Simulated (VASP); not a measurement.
A run of VASP 6.6.1:

File INCAR:

```
PREC = Accurate
ENCUT = 500
EDIFF = 1E-7
ISMEAR = -1
SIGMA = 0.1
LREAL = F
LASPH = T
NELM = 120
ALGO = Normal
ISIF = 3
LWAVE = F
LCHARG = F
IBRION = 2
NSW = 80
EDIFFG = -0.01
PSTRESS = 400.0
GGA_COMPAT = F
NELMIN = 4
```

KPOINTS

```
Automatic mesh
0
Gamma
  6 6 6
```

The input POSCAR:

```
Sb
1.0
    2.1542000000      1.2437300000      3.7580000000
   -2.1542000000      1.2437300000      3.7580000000
    0.0000000000     -2.4874600000      3.7580000000
Sb
2
Direct
    0.2334900000      0.2334900000      0.2334900000
    0.7665100000      0.7665100000      0.7665100000
```

Potentials or basis: VASP PAW LDA potentials, release 64 (Sb).

Launch:

```bash
$ cat potpaw_LDA.64/Sb/POTCAR > POTCAR
$ mpirun -np 1 vasp_std > vasp.out
```

Hardware: 1 thread of Intel(R) Xeon(R) Processor (Emerald Rapids), on a shared host.

Q: How long does it take, and how much memory?

A: Run time: 12 min on 1 thread of Intel(R) Xeon(R) Processor (Emerald Rapids) (shared host), peak memory 0.2 GiB. Counts: scf iterations 384, k points 32, ion steps 61.
